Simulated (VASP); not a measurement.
A run of VASP 6.6.1 is set up as follows.

File INCAR:

```
  PREC = Accurate
  ENCUT = 690
  EDIFF = 1E-6
  ISMEAR = -1
  SIGMA = 0.08
  LREAL = F
  LASPH = T
  NELM = 200
  ALGO = Normal
  ISIF = 2
  LWAVE = F
  LCHARG = F
  ISPIN = 2
  MAGMOM = 2.5
  LORBIT = 11
  LMAXMIX = 4
  GGA = PE
  NBANDS = 18
  GGA_COMPAT = F
```

The input KPOINTS:

```
regular mesh
0
Gamma
  18 18 16
```

The input POSCAR:

```
Fe
1.0
    2.2450369307      0.0000000000      0.0000000000
   -1.1225184654      1.9442590144      0.0000000000
    0.0000000000      0.0000000000      2.0328980443
Fe
1
Direct
    0.0000000000      0.0000000000      0.0000000000
```

Potentials or basis: VASP PAW PBE potentials, release 64 (Fe_sv).

Launch:

```sh
$ cat potpaw_PBE.64/Fe_sv/POTCAR > POTCAR
$ mpirun -np 1 vasp_std > vasp.out
```

Question: Predict the net moment.

Answer: 0.44 μB per cell.

Question: Predict the pressure.

Answer: 85.9 GPa.

Caveat: the cell stands under pressure.

The PBE single point behind this needed 69 s (wall time) on one MPI rank of Intel Xeon 6975P-C (Granite Rapids). The host was shared with other jobs, which can slow a run.
